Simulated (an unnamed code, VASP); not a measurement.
**Lu: VASP beside the unnamed code**

```
CELL_PARAMETERS angstrom
3.20724 0.00000 0.00000
0.00000 3.20724 0.00000
0.00000 0.00000 3.20724
ATOMIC_POSITIONS crystal
Lu 0.00000 0.00000 0.00000
```

Alike in both runs: functional PBE; k mesh 10 × 10 × 10; occupations fermi-dirac, width 0.1 eV; no spin polarisation.

The unnamed code relaxed the structure, and its values are those at the end. VASP's run is a single point on that final structure, the one shown.

|  | VASP | unnamed code |
| --- | --- | --- |
| version | VASP 6.6.1 | unnamed code |
| potentials or method | VASP PAW PBE potentials, release 64 (Lu) | plane waves (420 eV) with PAW, scalar-relativistic |
| plane-wave cutoff (eV) | 520 | 420 |
| valence electrons in the cell | 25 | 25 |

|  | VASP | unnamed code | unnamed code less VASP |
| --- | --- | --- | --- |
| pressure (GPa) | 0.1 | 0.0 | -0.12 |

Neither program's run includes spin-orbit coupling.

Cost of the runs:

- unnamed code: 9 s of wall time on 1 thread of an Intel Xeon Platinum 8259CL (Skylake/Cascade Lake), started by `dft run input.yaml --threads 1 --pin off --max-ram 3584MiB --backend cpu --events-out ev --progress --plain --runs-dir out`.

Each run was timed once on a shared host, so it is rough. The unnamed code's time covers its whole relaxation, of 4 steps. The unnamed code was a development build. These times show the scale of the cost.
